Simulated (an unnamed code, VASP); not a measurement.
**CuO in VASP and in the unnamed code**

```
CELL_PARAMETERS angstrom
2.34465 -1.71340 0.00000
2.34465 1.71340 0.00000
-0.86055 0.00000 5.05944
ATOMIC_POSITIONS crystal
Cu 0.00320 0.49680 0.00000
Cu 0.49680 0.00320 0.50000
O 0.57140 0.40560 0.25370
O 0.40560 0.57140 0.75370
```

Alike in both runs: task single point; functional BLYP; k mesh 10 × 10 × 5; occupations fermi-dirac, width 0.05 eV; no spin polarisation.

|  | VASP | unnamed code |
| --- | --- | --- |
| version | VASP 6.6.1 | unnamed code |
| potentials or method | VASP PAW PBE potentials, release 64 (Cu_sv_GW, O) | unnamed-code PAW |
| plane-wave cutoff (eV) | 820 | 420 |
| valence electrons in the cell | 50 | 50 |

```csv
,VASP,unnamed code,unnamed code less VASP
gap on the k mesh at the Fermi level (eV),none,none,-
pressure (GPa),12.0,12.4,+0.43
"traceless stress, the component that is largest in VASP (GPa)",-1.97,-1.92,+0.050
rms of the force components (eV/Å),0.454,0.440,-0.0144
```

VASP's potentials were made for PBE, not for BLYP. Atom by atom the forces differ by 0.022 eV/Å (rms over components). A gap of «none» marks a metal or a gap that the smearing closes.

Run times:

- unnamed code: 12 s of wall time on 2 threads of an Arm Neoverse V1, started by `dft run input.yaml --threads 2 --pin off --max-ram 5632MiB --backend cpu --events-out ev --progress --plain --runs-dir out`.

Each time is that of a single run on a shared host, so it is rough. A run may also have computed things that aren't shown. The unnamed code was a development build. These times show the scale of the cost.
